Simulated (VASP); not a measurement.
**TaN: single point with LDA**

Crystal: TaN.

```
Ta N
1.0
     0.00000    2.17427    2.17427
     2.17427    0.00000    2.17427
     2.17427    2.17427    0.00000
Ta N
1 1
Direct
  0.49913 0.50436 0.50087
  0.01127 0.94366 0.98873
```

This cell differs from its parent crystal: atoms displaced along several vibrational modes.

| Item | Value |
| --- | --- |
| Program | VASP 6.6.1 |
| Task | single point |
| Functional | LDA |
| Potentials or basis | VASP PAW LDA potentials, release 64 (Ta_pv, N) |
| Cutoff | 520 eV |
| k mesh | 18 × 18 × 18 |
| Occupations | gaussian, width 0.15 eV |
| Spin | no spin polarisation |

```yaml
Pressure: 8.8 GPa
Largest_force: 2.016 eV/Å
Band_gap_on_the_k_mesh: zero (bands 8 and 9 overlap by 3.52 eV)
```

Forces on the atoms (eV/Å):
```
Ta  -1.709  0.000 -1.070
N    1.709  0.000  1.070
```

Stress tensor (GPa, compression positive):
```
16.11  0.00 -2.53
 0.00  1.89  0.00
-2.53  0.00  8.30
```

Levels at points of the mesh, in eV from the Fermi level:
| k point | band 5 | band 6 | band 7 | band 8 | band 9 | band 10 | band 11 | band 12 |
| --- | --- | --- | --- | --- | --- | --- | --- | --- |
| (0.00, 0.00, 0.00) | -4.67 | -4.56 | -4.40 | -2.13 | -1.32 | -1.19 | 0.45 | 1.00 |
| (0.50, 0.00, 0.00) | -10.49 | -7.66 | -7.49 | 1.83 | 1.89 | 2.28 | 3.73 | 7.35 |
| (0.00, 0.50, 0.00) | -10.42 | -7.79 | -7.70 | 1.91 | 2.03 | 2.38 | 4.18 | 7.73 |
| (0.50, 0.50, 0.00) | -6.50 | -6.46 | -4.67 | -3.61 | 2.51 | 3.82 | 3.84 | 4.77 |
| (0.00, 0.50, 0.50) | -6.44 | -6.08 | -4.62 | -4.04 | 2.41 | 3.81 | 3.83 | 4.58 |
| (0.50, 0.00, 0.50) | -6.67 | -6.54 | -4.76 | -3.29 | 2.59 | 3.83 | 3.85 | 4.81 |

Wall time 3.8 min on 1 thread of Intel(R) Xeon(R) Platinum 8259CL CPU @ 2.50GHz (Skylake/Cascade Lake), with other jobs on the host, peak memory 0.55 GiB.

Caveat: the cell differs from its parent crystal (atoms displaced along several vibrational modes); the stress differs along the axes, from 2 to 16 GPa; spin-orbit coupling is left out, which moves the levels of the heavy elements; forces of over 1 eV/Å act on the atoms, so gaps and moduli don't describe the material at rest.
